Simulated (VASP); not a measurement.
**InSe: electric field gradients with PBE**

The system is InSe.

```
In Se
1.0
     2.00000    1.15470    8.15034
    -2.00000    1.15470    8.15034
     0.00000   -2.30940    8.15034
In Se
2 2
Direct
  0.00000 0.00000 0.00000
  0.11220 0.11220 0.11220
  0.61550 0.61550 0.61550
  0.83000 0.83000 0.83000
```

This cell differs from its parent crystal: zz strain of -2 %.

```yaml
Program: VASP 6.6.1
Task: electric field gradients
Functional: PBE
Potentials_or_basis: VASP PAW PBE potentials, release 64 (In_d, Se)
Cutoff: 400 eV
k_mesh: 7 × 7 × 7
Occupations: fermi-dirac, width 0.01 eV
Spin: no spin polarisation
Dipole_correction: no
Further_INCAR_settings: ALGO = Normal; EDIFF = 1e-08; NBANDS = 27
```

```
Pressure                                : 4.1 GPa
Largest force                           : 0.334 eV/Å
Band gap on the k mesh                  : 0.71 eV
Largest electric field gradient by atom : In -114.1, -114.5; Se -69.1, -74.0 V/Å²
```

Forces on the atoms (eV/Å):
```
In   0.000  0.000  0.099
In   0.000  0.000 -0.096
Se   0.000  0.000 -0.334
Se   0.000  0.000  0.331
```

Stress tensor (GPa, compression positive):
```
3.88 0.00 0.00
0.00 3.88 0.00
0.00 0.00 4.53
```

Levels at points of the mesh, in eV from the valence-band top:
| k point | band 15 | band 16 | band 17 | band 18 | band 19 | band 20 | band 21 | band 22 | band 23 | band 24 |
| --- | --- | --- | --- | --- | --- | --- | --- | --- | --- | --- |
| (0.00, 0.00, 0.00) | -1.50 | -1.33 | -1.33 | -1.18 | -1.18 | 1.88 | 2.20 | 4.37 | 4.37 | 5.40 |

Electric field gradients, principal values (V/Å²):
```csv
atom,least,middle,greatest (by size)
1 In,57.047,57.047,-114.093
2 In,57.261,57.261,-114.522
3 Se,34.544,34.544,-69.089
4 Se,37.002,37.002,-74.003
```

Run time: 7.5 min on 1 thread of Intel(R) Xeon(R) Platinum 8259CL CPU @ 2.50GHz (Skylake/Cascade Lake) (shared host), peak memory 0.45 GiB.

Caveat: the cell differs from its parent crystal (zz strain of -2 %); the cell stands under pressure; without QUAD_EFG the Cq values of the log hold for a quadrupole moment of 1 mb, not for the nuclei; spin-orbit coupling is left out, which moves the levels of the heavy elements. A k mesh can miss the band edges.
